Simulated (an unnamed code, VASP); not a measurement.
**SiHg in VASP and in the unnamed code**

```
Si Hg
1.0
     3.18847    0.00000    0.00000
    -1.59424    2.76131    0.00000
    -1.59424    0.92044    9.60290
Si Hg
2 2
Direct
  0.37457 0.62543 0.12371
  0.62543 0.37457 0.87629
  0.87820 0.12180 0.63460
  0.12180 0.87820 0.36540
```

Alike in both runs: task single point; functional PBE; k mesh 10 × 10 × 10; no spin polarisation.

|  | VASP | unnamed code |
| --- | --- | --- |
| version | VASP 6.6.1 | unnamed code |
| potentials or method | VASP PAW PBE potentials, release 64 (Si, Hg) | PAW plane waves |
| plane-wave cutoff (eV) | 520 | 420 |
| occupations | fermi-dirac, width 0.1 eV | fermi-dirac |
| valence electrons in the cell | 32 | 48 |

The unnamed code gave:

- pressure (GPa): -1.8
- traceless stress, the component that is largest in VASP (GPa): -0.94
- rms of the force components (eV/Å): 0.435

Task: Which values does VASP return?

Result: Pressure (GPa): -1.6; traceless stress, the component that is largest in VASP (GPa): -0.93; rms of the force components (eV/Å): 0.442.

Atom by atom the forces differ by 0.008 eV/Å (rms over components). VASP's potentials hold 32 valence electrons a cell and the unnamed code's 48, so a difference there can come from the potentials and not from the codes. The unnamed code's warnings: structure snapped to symmetry.

Spin-orbit coupling is off throughout.
